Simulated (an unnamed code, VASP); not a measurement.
**One calculation of Ge, two programs**

INCAR

```
SYSTEM = Ge
ALGO = Fast
EDIFF = 1E-7
ENCUT = 520
GGA = PS
ISIF = 2
ISMEAR = 0
KPAR = 4
LASPH = .True.
LCHARG = .True.
LREAL = .False.
LVHAR = .True.
LWAVE = .False.
NBANDS = 66
NELM = 80
PREC = Accurate
SIGMA = 0.15
```

File KPOINTS:

```
k-points
0
Gamma
  10 6 6
  0 0 0
```

Contents of POSCAR:

```
Ge
1.0
   -3.9969482473      0.0000000000      0.0000000000
    0.0000000000      0.0000000000     -6.5963325278
    0.0000000000     -6.9229174395      0.0000000000
Ge
8
Direct
    0.0825629905      0.9370884642      0.3690841569
    0.5825629905      0.9370884642      0.8690841569
    0.4174370095      0.4370884642      0.1309158431
    0.9174370095      0.4370884642      0.6309158431
   -0.0825629905      0.5629115358      0.2975825097
    0.4174370095      0.5629115358      0.7975825097
    0.5825629905      0.0629115358      0.2024174903
    1.0825629905      0.0629115358      0.7024174903
```

Input for the unnamed code:

```yaml
crystal:
  lattice:
    - [-3.9969482473, 0.0, 0.0]
    - [0.0, 0.0, -6.5963325278]
    - [0.0, -6.9229174395, 0.0]
  atoms:
    - { symbol: Ge, position: [0.0825629905, 0.9370884642, 0.3690841569] }
    - { symbol: Ge, position: [0.5825629905, 0.9370884642, 0.8690841569] }
    - { symbol: Ge, position: [0.4174370095, 0.4370884642, 0.1309158431] }
    - { symbol: Ge, position: [0.9174370095, 0.4370884642, 0.6309158431] }
    - { symbol: Ge, position: [-0.0825629905, 0.5629115358, 0.2975825097] }
    - { symbol: Ge, position: [0.4174370095, 0.5629115358, 0.7975825097] }
    - { symbol: Ge, position: [0.5825629905, 0.0629115358, 0.2024174903] }
    - { symbol: Ge, position: [1.0825629905, 0.0629115358, 0.7024174903] }
basis:
  ecutwfc: 420
kpoints:
  mp_grid: { grid: [10, 6, 6] }
hamiltonian:
  xc: pbesol
  pseudopotentials: { kind: paw, paw: { folder: soft_1 } }
scf:
  occupations: { method: gaussian, width: 0.15 }
output:
  forces: true
  stress: true
  eigenvalues: true
  write_density: true
  write_potential: true
  elf: true
  volumetric_format: npy
```

Change from the starting cell: mode 4 frozen in at -0.330 Å and mode 5 at -0.247 Å (largest displacements).

Alike in both runs: task single point; functional PBEsol; k mesh 10 × 6 × 6; occupations gaussian, width 0.15 eV; no spin polarisation.

```csv
,VASP,unnamed code
version,VASP 6.6.1,unnamed code
potentials or method,"VASP PAW PBE potentials, release 64 (Ge_d)","scalar-relativistic, plane waves, PAW"
plane-wave cutoff (eV),520,420
valence electrons in the cell,112,112
```

```csv
,VASP,unnamed code,unnamed code less VASP
gap on the k mesh at the Fermi level (eV),none,none,-
pressure (GPa),-1.1,-1.1,+0.07
"traceless stress, the component that is largest in VASP (GPa)",-2.16,-2.18,-0.018
rms of the force components (eV/Å),0.368,0.369,+0.0010
```

VASP's potentials were made for PBE, not for PBEsol, and the unnamed code warns of the same on its side. Atom by atom the forces differ by 0.002 eV/Å (rms over components). A gap of «none» marks a metal or a gap that the smearing closes.

How long it took:

|  | unnamed code | VASP |
| --- | --- | --- |
| wall time | 70 s | not given |
| run on | 4 threads | 4 cores (one MPI rank each) |
| processor | Arm Neoverse V1 | virtual AMD Turin |
| launch command | `dft run input.yaml --threads 4 --pin off --max-ram 8192MiB --backend cpu --events-out ev --progress --plain --runs-dir out` | `mpirun -np 4 vasp_std > vasp.out` |

Each time is that of a single run on a host shared with other jobs, which can slow it. A run may also have computed things that aren't shown. The unnamed code was a development build. These times show the scale of the cost.
